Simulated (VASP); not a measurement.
Crystal: BaTiO3.

```
Ba Ti O
1.0
    -3.95214    0.00000   -3.98437
     0.00000   -3.95214    0.00000
    -3.95214    0.00000    3.98437
Ba Ti O
2 2 6
Direct
  0.00000 0.00000 0.00000
  0.50000 0.00000 0.50000
  0.98900 0.50000 0.51100
  0.48900 0.50000 0.01100
  0.76050 0.50000 0.73950
  0.26050 0.50000 0.23950
  0.50600 0.00000 0.99400
  0.00600 0.00000 0.49400
  0.75600 0.50000 0.24400
  0.25600 0.50000 0.74400
```

| Property | Result |
| --- | --- |
| Program | VASP 6.6.1 |
| Task | relaxation of the atoms |
| Functional | PBE |
| Potentials or basis | VASP PAW PBE potentials, release 64 (Ba_sv, Ti_sv, O) |
| Cutoff | 520 eV |
| k mesh | 4 × 6 × 4 |
| Occupations | fermi-dirac, width 0.1 eV |
| Spin | no spin polarisation |
| Hubbard terms | Ti d U = 1.48 eV |

At the start: pressure 12.8 GPa; volume 12.45 Å³/atom.

Question: How do energy, volume and symmetry change on relaxing?

Answer: Over 9 steps the energy falls by 6.6 meV/atom at a fixed cell; space group P4mm (No. 99, to 0.1 Å) before, Pm-3m (No. 221, to 0.1 Å).

Step by step:
```tsv
step	energy change (eV)	largest force (eV/Å)	pressure (GPa)
1	0.0000	0.8046	12.83
2	-0.0552	0.1842	11.50
3	-0.0573	0.1382	11.24
4	-0.0623	0.0729	11.22
5	-0.0642	0.0848	11.19
6	-0.0652	0.0511	11.13
7	-0.0658	0.0355	11.03
8	-0.0661	0.0195	10.99
9	-0.0662	0.0082	10.96
```

Final structure:
```
CELL_PARAMETERS angstrom
-3.95214 0.00000 -3.98437
0.00000 -3.95214 0.00000
-3.95214 0.00000 3.98437
ATOMIC_POSITIONS crystal
Ba 0.00140 0.00000 0.99860
Ba 0.50140 0.00000 0.49860
Ti 0.99966 0.50000 0.50034
Ti 0.49966 0.50000 0.00034
O 0.75389 0.50000 0.74611
O 0.25389 0.50000 0.24611
O 0.50328 0.00000 0.99672
O 0.00328 0.00000 0.49672
O 0.75327 0.50000 0.24673
O 0.25327 0.50000 0.74673
```

Cost: the PBE+U relaxation behind this (10 atoms in its input) took 2.6 min (wall time) on 4 MPI ranks of Intel Xeon Platinum 8488C (Sapphire Rapids). The command was `mpirun -np 4 vasp_std > vasp.out`. The host was shared with other jobs, which can slow a run.
